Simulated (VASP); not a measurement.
# TiCrC3 (R3c) in VASP: single point with r2SCAN

Aim: the single point of TiCrC3 with r2SCAN.

All numbers are computed with VASP 6.6.1; they aren't measurements. Logs are shortened: lines on timing, memory, paths and dates and some standing lists are left out, and cuts for length are marked.

## Step 1: The cell of the first run

It takes space group R3c (No. 161, trigonal). The conventional cell has a = 5.092 Å, b = 5.092 Å, c = 13.402 Å, α = 90.00°, β = 90.00°, γ = 120.00°. Within 2.7 Å of Cr (site symmetry 3) lie 6 C at 2.07 to 2.23 Å. Within 2.4 Å of Ti (site symmetry 3) lie 6 C at 1.82 to 2.07 Å. Within 2.4 Å of C (site symmetry 1) lie 2 Ti at 1.82 to 2.07 Å and 2 Cr at 2.07 to 2.23 Å.

## Step 2: Single point, r2SCAN

POSCAR reads:

```
TiCrC3
1.0
    2.5459630500      4.4097344700      0.0000000000
   -2.5459630500      4.4097344700      0.0000000000
   -2.5459630500      1.4699084900      4.4674627700
Cr Ti C
2 2 6
Direct
    0.2761600000      0.4476800000      0.8284800000
    0.7761600000      0.4476800000      0.3284800000
    0.0000000000      0.0000000000      0.0000000000
    0.5000000000      0.0000000000      0.5000000000
    0.1235000000      0.1558000000      0.1902000000
    0.7207000000      0.9333000000      0.1902000000
    0.3460000000      0.5305000000      0.1902000000
    0.2207000000      0.1558000000      0.6902000000
    0.8460000000      0.9333000000      0.6902000000
    0.6235000000      0.5305000000      0.6902000000
```

INCAR.step1 reads:

```
  PREC = Accurate
  ENCUT = 660
  ISMEAR = 1
  SIGMA = 0.0179
  LREAL = F
  LASPH = T
  NELM = 120
  NBANDS = 47
  GGA = PE
  ALGO = Normal
  EDIFF = 1E-5
  LWAVE = T
  LCHARG = F
  GGA_COMPAT = F
```

INCAR.step2 reads:

```
  PREC = Accurate
  ENCUT = 660
  EDIFF = 1E-6
  ISMEAR = 1
  SIGMA = 0.0179
  LREAL = F
  LASPH = T
  NELM = 120
  ALGO = Normal
  ISIF = 2
  LWAVE = F
  LCHARG = T
  METAGGA = R2SCAN
  LMIXTAU = T
  LELF = T
  LVHAR = T
  NBANDS = 47
  ISTART = 1
  GGA_COMPAT = F
```

KPOINTS reads:

```
Automatic mesh
0
Gamma
  7 7 7
```

Potentials or basis: VASP PAW PBE potentials, release 64 (Cr_pv, Ti_sv, C).

Started as:

```bash
$ cat potpaw_PBE.64/Cr_pv/POTCAR potpaw_PBE.64/Ti_sv/POTCAR potpaw_PBE.64/C/POTCAR > POTCAR
$ cp INCAR.step1 INCAR
$ mpirun -np 1 vasp_std > vasp.out
$ cp INCAR.step2 INCAR
$ mpirun -np 1 vasp_std > vasp.out
```

OUTCAR:

```text
PREC = Accurate
   ENCUT = 660
   EDIFF = 1E-6
   ISMEAR = 1
   LREAL = F
   LASPH = T
   NELM = 120
   ISIF = 2
   METAGGA = R2SCAN
   ISTART = 1

 ion  position               nearest neighbor table
   1  0.276  0.448  0.828-   8 2.07  10 2.07   9 2.07   7 2.23   6 2.23   5 2.23   4 3.00   3 3.04
                             3 3.04   3 3.04
   2  0.776  0.448  0.328-   7 2.07   6 2.07   5 2.07   8 2.23  10 2.23   9 2.23   3 3.00   4 3.04
                             4 3.04   4 3.04
   3  0.000  0.000  0.000-   5 1.82   6 1.82   7 1.82   9 2.07   8 2.07  10 2.07   2 3.00   1 3.04
                             1 3.04   1 3.04
   4  0.500  0.000  0.500-   9 1.82  10 1.82   8 1.82   5 2.07   7 2.07   6 2.07   1 3.00   2 3.04
                             2 3.04   2 3.04
   5  0.123  0.156  0.190-   3 1.82   4 2.07   2 2.07   1 2.23
   6  0.721  0.933  0.190-   3 1.82   4 2.07   2 2.07   1 2.23
   7  0.346  0.531  0.190-   3 1.82   4 2.07   2 2.07   1 2.23
   8  0.221  0.156  0.690-   4 1.82   3 2.07   1 2.07   2 2.23
   9  0.846  0.933  0.690-   4 1.82   3 2.07   1 2.07   2 2.23
  10  0.623  0.531  0.690-   4 1.82   3 2.07   1 2.07   2 2.23

  LATTYP: Found a trigonal (rhomboedric) cell.
 ALAT       =     5.3479699347
 COS(alpha) =     0.5467307323

  Lattice vectors:

 A1 = (   2.5459630500,   1.4699084900,   4.4674627700)
 A2 = (  -2.5459630500,   1.4699084900,   4.4674627700)
 A3 = (   0.0000000000,  -2.9398259800,   4.4674627700)

Analysis of symmetry for initial positions (statically):
=====================================================================
 Subroutine PRICEL returns:
 Original cell was already a primitive cell.

 Routine SETGRP: Setting up the symmetry group for a
 trigonal (rhombohedral) supercell.

 Subroutine GETGRP returns: Found  6 space group operations
 (whereof  3 operations were pure point group operations)
 out of a pool of 12 trial point group operations.

The static configuration has the point symmetry C_3 .
 The point group associated with its full space group is C_3v.

Analysis of symmetry for dynamics (positions and initial velocities):
=====================================================================
 Subroutine PRICEL returns:
 Original cell was already a primitive cell.

 Routine SETGRP: Setting up the symmetry group for a
 trigonal (rhombohedral) supercell.

 Subroutine GETGRP returns: Found  6 space group operations
 (whereof  3 operations were pure point group operations)
 out of a pool of 12 trial point group operations.

The dynamic configuration has the point symmetry C_3 .
 The point group associated with its full space group is C_3v.

 Subroutine INISYM returns: Found  6 space group operations
 (whereof  3 operations are pure point group operations),
 and found     1 'primitive' translations

----------------------------------------------------------------------------------------

                                     Primitive cell

  volume of cell :     100.3126

  direct lattice vectors                    reciprocal lattice vectors
     2.545963050  4.409734470  0.000000000     0.196389339  0.113385512  0.074613643
    -2.545963050  4.409734470  0.000000000    -0.196389339  0.113385512 -0.149227058
    -2.545963050  1.469908490  4.467462770     0.000000000  0.000000000  0.223840701

  length of vectors
     5.091923600  5.091923600  5.347969935     0.238730481  0.271465949  0.223840701

  position of ions in fractional coordinates (direct lattice)
     0.276160000  0.447680000  0.828480000
     0.776160000  0.447680000  0.328480000
     0.000000000  0.000000000  0.000000000
     0.500000000  0.000000000  0.500000000
     0.123500000  0.155800000  0.190200000
     0.720700000  0.933300000  0.190200000
     0.346000000  0.530500000  0.190200000
     0.220700000  0.155800000  0.690200000
     0.846000000  0.933300000  0.690200000
     0.623500000  0.530500000  0.690200000

  ion indices of the primitive-cell ions
   primitive index   ion index
                 1           1
                 2           2
                 3           3
                 4           4
                 5           5
                 6           6
                 7           7
                 8           8
                 9           9
                10          10

----------------------------------------------------------------------------------------

 KPOINTS: Automatic mesh

Automatic generation of k-mesh.
 Grid dimensions read from file:
 generate k-points for:    7    7    7

 Generating k-lattice:

  Cartesian coordinates                     Fractional coordinates (reciprocal lattice)
     0.028055620  0.016197930  0.010659092     0.142857143  0.000000000  0.000000000
    -0.028055620  0.016197930 -0.021318151     0.000000000  0.142857143 -0.000000000
     0.000000000  0.000000000  0.031977243     0.000000000  0.000000000  0.142857143

  Length of vectors
     0.034104354  0.038780850  0.031977243

  Shift w.r.t. Gamma in fractional coordinates (k-lattice)
     0.000000000  0.000000000  0.000000000

 Subroutine IBZKPT returns following result:
 ===========================================

 Found     44 irreducible k-points:

 Following reciprocal coordinates:
            Coordinates               Weight
  0.000000  0.000000  0.000000      1.000000
  0.142857  0.000000 -0.000000      6.000000
  0.285714 -0.000000 -0.000000      6.000000
  0.428571  0.000000  0.000000      6.000000
  0.000000  0.142857  0.000000      6.000000
  0.285714  0.142857 -0.000000      6.000000
[... 16 lines left out ...]
  0.428571  0.285714  0.142857     12.000000
 -0.428571  0.285714  0.142857     12.000000
 [... further k-points ...]
   k-points           NKPTS =     44   k-points in BZ     NKDIM =     44   number of bands    NBANDS=     47
   number of dos      NEDOS =    301   number of ions     NIONS =     10
   total plane-waves  NPLWV = 110592
   dimension x,y,z NGX =    48 NGY =   48 NGZ =   48
   dimension x,y,z NGXF=    96 NGYF=   96 NGZF=   96
   ions per type =               2   2   6
   NGX,Y,Z   is equivalent  to a cutoff of  15.67, 15.67, 14.92 a.u.
   NGXF,Y,Z  is equivalent  to a cutoff of  31.34, 31.34, 29.84 a.u.
 SYSTEM =  unknown system
   PREC   = accura    normal or accurate (medium, high low for compatibility)
   ISTART =      1    job   : 0-new  1-cont  2-samecut
   ICHARG =      0    charge: 1-file 2-atom 10-const
   ISPIN  =      1    spin polarized calculation?
   LNONCOLLINEAR =      F non collinear calculations
   LSORBIT =      F    spin-orbit coupling
   LASPH  =      T    aspherical Exc in radial PAW
   ENCUT  =  660.0 eV  48.51 Ry    6.96 a.u.  10.67 10.67 11.20*2*pi/ulx,y,z
   NELM   =    120;   NELMIN=  2; NELMDL=  0     # of ELM steps
   EDIFF  = 0.1E-05   stopping-criterion for ELM
   LREAL  =      F    real-space projection
   EDIFFG = 0.1E-04   stopping-criterion for IOM
   NSW    =      0    number of steps for IOM
   IBRION =     -1    ionic relax: 0-MD 1-quasi-New 2-CG
   NFREE  =      0    steps in history (QN), initial steepest desc. (CG)
   ISIF   =      2    stress and relaxation
   ISYM   =      2    0-nonsym 1-usesym 2-fastsym
   POTIM  = 0.5000    time-step for ionic-motion
   TEBEG  =    0.0;   TEEND  =   0.0 temperature during run
   PSTRESS=    0.0 pullay stress
   NELECT =      72.0000    total number of electrons
   NUPDOWN=      -1.0000    fix difference up-down
   EMIN   =  10.00;   EMAX   =-10.00  energy-range for DOS
   EFERMI =   0.00;   METHOD = LEGACY
   ISMEAR =     1;   SIGMA  =   0.02  broadening in eV -4-tet -1-fermi 0-gaus
   EFERMI_NEDOS =   21; number of points for ismear=-14 and -15
   IALGO  =     38    algorithm
   IMIX   =      4    mixing-type and parameters
     AMIX     =   0.40;   BMIX     =  1.00
     AMIX_MAG =   1.60;   BMIX_MAG =  1.00
  volume/ion in A,a.u.               =      10.03        67.69
  Fermi-wavevector in a.u.,A,eV,Ry     =   1.465775  2.769912 29.232049  2.148495
  Thomas-Fermi vector in A             =   2.581591
   LORBIT       =      0    0 simple, 1 ext, 2 COOP (PROOUT), +10 PAW based schemes
   METAGGA = R2SCAN    functional components
   LHFCALC =     F    Hartree Fock is set to
   AEXX    =    0.0000 exact exchange contribution
   IVDW    =     0    specifies the selected vdW correction
   LEPSILON=     F    determine dielectric tensor
   LRPA    =     F    only Hartree local field effects (RPA)
 non-spin polarized calculation
 Methfessel and Paxton  Order N= 1 SIGMA  =   0.02
  energy-cutoff  :      660.00
  volume of cell :      100.31
 maximum number of plane-waves:      3889
 NGX is ok and might be reduce to    48
   NGX = 21   NGY = 21   NGZ = 23

 number of electron      72.0000004 magnetization

 Free energy of the ion-electron system (eV)
  ---------------------------------------------------
  ext. energy  EPLUGINS =         0.00000000
  ---------------------------------------------------
  free energy    TOTEN  =       -99.74213360 eV

  energy without entropy =      -99.74220485  energy(sigma->0) =      -99.74215735

 E-fermi :   7.6110     XC(G=0): -13.0857

 val. band max:        7.6105715490   @ k =   0.4286   0.0000   0.1429
 cond. band min:       7.6203673075   @ k =  -0.1429  -0.2857   0.1429
 fundamental gap:      0.0097957585
 Fermi energy:         7.6109733481

 k-point     1 :       0.0000    0.0000    0.0000
  band No.  band energies     occupation
      1     -50.2036      2.00000
      2     -50.1960      2.00000
      3     -37.5640      2.00000
      4     -37.5640      2.00000
      5     -37.5552      2.00000
      6     -37.5552      2.00000
[... 39 lines left out ...]
     46      10.4313      0.00000
     47      10.4437      0.00000

 k-point     2 :       0.1429    0.0000   -0.0000
  band No.  band energies     occupation
      1     -50.2033      2.00000
      2     -50.1964      2.00000
      3     -37.5636      2.00000
      4     -37.5636      2.00000
      5     -37.5556      2.00000
      6     -37.5555      2.00000
[... 39 lines left out ...]
     46      10.4422      0.00000
     47      10.6898      0.00000

 k-point     3 :       0.2857   -0.0000   -0.0000
  band No.  band energies     occupation
      1     -50.2022      2.00000
      2     -50.1975      2.00000
      3     -37.5624      2.00000
      4     -37.5624      2.00000
      5     -37.5569      2.00000
      6     -37.5567      2.00000
[... 39 lines left out ...]
     46      10.3976      0.00000
     47      10.6221      0.00000

 k-point     4 :       0.4286    0.0000    0.0000
  band No.  band energies     occupation
      1     -50.2007      2.00000
      2     -50.1990      2.00000
      3     -37.5607      2.00000
      4     -37.5606      2.00000
      5     -37.5587      2.00000
      6     -37.5585      2.00000
[... 939 lines left out ...]
     46      10.4031      0.00000
     47      10.6442      0.00000

 k-point    23 :       0.4286    0.2857    0.1429
  band No.  band energies     occupation
      1     -50.2016      2.00000
      2     -50.1981      2.00000
      3     -37.5639      2.00000
      4     -37.5598      2.00000
      5     -37.5595      2.00000
      6     -37.5555      2.00000
[... 39 lines left out ...]
     46      10.3798      0.00000
     47      10.4725      0.00000

 k-point    24 :      -0.4286    0.2857    0.1429
  band No.  band energies     occupation
      1     -50.2005      2.00000
      2     -50.1992      2.00000
      3     -37.5630      2.00000
      4     -37.5614      2.00000
      5     -37.5581      2.00000
      6     -37.5565      2.00000
[... 39 lines left out ...]
     46      10.2793      0.00000
     47      10.4079      0.00000

 [... further k-points ...]

------------------------ aborting loop because EDIFF is reached ----------------------------------------

  FORCE on cell =-STRESS in cart. coord.  units (eV):
  Direction    XX          YY          ZZ          XY          YZ          ZX
  --------------------------------------------------------------------------------------
  -------------------------------------------------------------------------------------
  Total       12.1750324     12.1750165      9.6897901     -0.0000000     -0.0000065     -0.0000000
  in kB      194.4577405    194.4574859    154.7638336     -0.0000000     -0.0001039     -0.0000000
  external PRESSURE =     181.2263533 kB  Pullay stress =       0.0000000 kB

 VOLUME and BASIS-vectors are now :
 -----------------------------------------------------------------------------
  energy-cutoff  :      660.00
  volume of cell :      100.31
      direct lattice vectors                 reciprocal lattice vectors
     2.545963050  4.409734470  0.000000000     0.196389339  0.113385512  0.074613643
    -2.545963050  4.409734470  0.000000000    -0.196389339  0.113385512 -0.149227058
    -2.545963050  1.469908490  4.467462770     0.000000000  0.000000000  0.223840701

 POSITION                                       TOTAL-FORCE (eV/Angst)
 -----------------------------------------------------------------------------------
     -2.54596      4.40973      3.70120         0.000000     -0.000001      0.921484
     -0.00000      5.87964      1.46747         0.000000     -0.000001      0.921484
      0.00000      0.00000      0.00000         0.000000      0.000003     -4.898908
      0.00000      2.93982      2.23373         0.000000      0.000003     -4.898908
     -0.56648      1.51122      0.84971        -3.162945      3.364329      1.325808
     -1.02551      7.57328      0.84971        -1.332125     -4.421355      1.325808
     -0.95397      4.14471      0.84971         4.495070      1.057023      1.325808
     -1.59199      2.67480      3.08344        -4.495070      1.057023      1.325808
     -1.97949      8.86077      3.08344         3.162945      3.364329      1.325808
     -1.52045      6.10336      3.08344         1.332125     -4.421355      1.325808
 -----------------------------------------------------------------------------------
    total drift:                               -0.000000      0.000015      0.008459

  FREE ENERGIE OF THE ION-ELECTRON SYSTEM (eV)
  ---------------------------------------------------
  free  energy   TOTEN  =       -99.7421335989 eV

  energy  without entropy=      -99.7422048486  energy(sigma->0) =      -99.74215735
```

Run time: 66 min. Hardware: 1 thread of Intel Xeon 8259CL, shared host; peak memory 0.53 GiB.

What came out:

- Free energy: -99.7421 eV
- Pressure: 18.1 GPa
- Largest force: 4.899 eV/Å
- Band gap on the k mesh: zero (bands 36 and 37 overlap by 0.45 eV)

Forces in eV/Å, atoms in the order of the input:
```
Cr   0.000  0.000  0.921
Cr   0.000  0.000  0.921
Ti   0.000  0.000 -4.899
Ti   0.000  0.000 -4.899
C   -3.163  3.364  1.326
C   -1.332 -4.421  1.326
C    4.495  1.057  1.326
C   -4.495  1.057  1.326
C    3.163  3.364  1.326
C    1.332 -4.421  1.326
```

Levels at points of the mesh, in eV from the Fermi level:
| k point | band 34 | band 35 | band 36 | band 37 | band 38 | band 39 |
| --- | --- | --- | --- | --- | --- | --- |
| (0.00, 0.00, 0.00) | -1.38 | -0.28 | 0.08 | 0.08 | 0.53 | 0.53 |

Caveat: the cell stands under pressure; the PAW data sets were made with another functional, which shifts forces and pressure a little; the run has no spin polarisation. Spin polarisation is off, so any magnetic state and its effect on volume and gap are missing.
